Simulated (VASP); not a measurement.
# PrSi2Ag2: single point with PBE+U

The system is PrSi2Ag2.

```
Pr Ag Si
1.0
     0.04780    4.25697    0.05783
     4.21738    0.04780   -0.04260
     2.18631    2.07947   -5.41706
Pr Ag Si
1 2 2
Direct
  0.99165 0.99967 0.00638
  0.74768 0.24084 0.49356
  0.24963 0.75233 0.49082
  0.37951 0.38520 0.24251
  0.61597 0.62688 0.76592
```

```json
{
 "Program": "VASP 6.6.1",
 "Task": "single point",
 "Functional": "PBE",
 "Potentials or basis": "VASP PAW PBE potentials, release 64 (Pr, Ag, Si)",
 "Cutoff": "520 eV",
 "k mesh": "5 × 5 × 4, shifted",
 "Occupations": "gaussian, width 0.2029 eV",
 "Spin": "no spin polarisation",
 "Hubbard terms": "Pr f U = 3.25 eV",
 "Dipole correction": "no",
 "k mesh for the DOS": "8 × 8 × 6",
 "Occupations for the DOS": "tetrahedron",
 "Further INCAR settings": "ALGO = Normal; EDIFF = 1e-06; NBANDS = 30"
}
```

| Quantity | Value |
| --- | --- |
| Valence electrons inside the program's atomic spheres | Pr 9.84; Ag 10.04, 10.03; Si 1.62, 1.60 |

Levels at points of the mesh, in eV from the Fermi level:
| k point | band 18 | band 19 | band 20 | band 21 | band 22 | band 23 | band 24 | band 25 |
| --- | --- | --- | --- | --- | --- | --- | --- | --- |
| (0.00, 0.00, 0.00) | -1.65 | -1.49 | -0.60 | -0.31 | -0.05 | 0.60 | 0.90 | 1.08 |
| (0.50, 0.00, 0.00) | -3.11 | -1.09 | -0.31 | -0.07 | 0.17 | 0.30 | 1.22 | 1.29 |
| (0.00, 0.50, 0.00) | -3.16 | -1.24 | -0.30 | 0.00 | 0.32 | 0.46 | 1.15 | 1.33 |
| (0.50, 0.50, 0.00) | -2.62 | -2.31 | -2.00 | -1.97 | -0.10 | -0.01 | 1.20 | 1.38 |
| (0.00, 0.00, 0.50) | -1.36 | -0.82 | -0.29 | -0.09 | -0.06 | 1.10 | 1.23 | 1.50 |
| (0.50, 0.00, 0.50) | -3.18 | -1.14 | -0.30 | 0.01 | 0.38 | 0.45 | 1.16 | 1.33 |
| (0.00, 0.50, 0.50) | -3.13 | -1.15 | -0.34 | -0.07 | 0.25 | 0.31 | 1.21 | 1.27 |
| (0.50, 0.50, 0.50) | -2.57 | -2.39 | -2.06 | -1.82 | -0.03 | 0.02 | 1.16 | 1.19 |

Eigenvalues of the final occupation matrices:
```tsv
site	spin	trace	eigenvalues
site 1 f	1	1.02	0.00 0.01 0.01 0.01 0.01 0.49 0.50
site 1 f	2	1.02	0.00 0.01 0.01 0.01 0.01 0.49 0.50
```

Run time: 9.7 min on 1 thread of Intel(R) Xeon(R) 6975P-C (Granite Rapids), on a shared host, peak memory 0.66 GiB.

Caveat: spin-orbit coupling is left out, which moves the levels of the heavy elements; U without spin polarisation on a metal has little footing. Spin polarisation is off, so any magnetic state and its effect on volume and gap are missing.
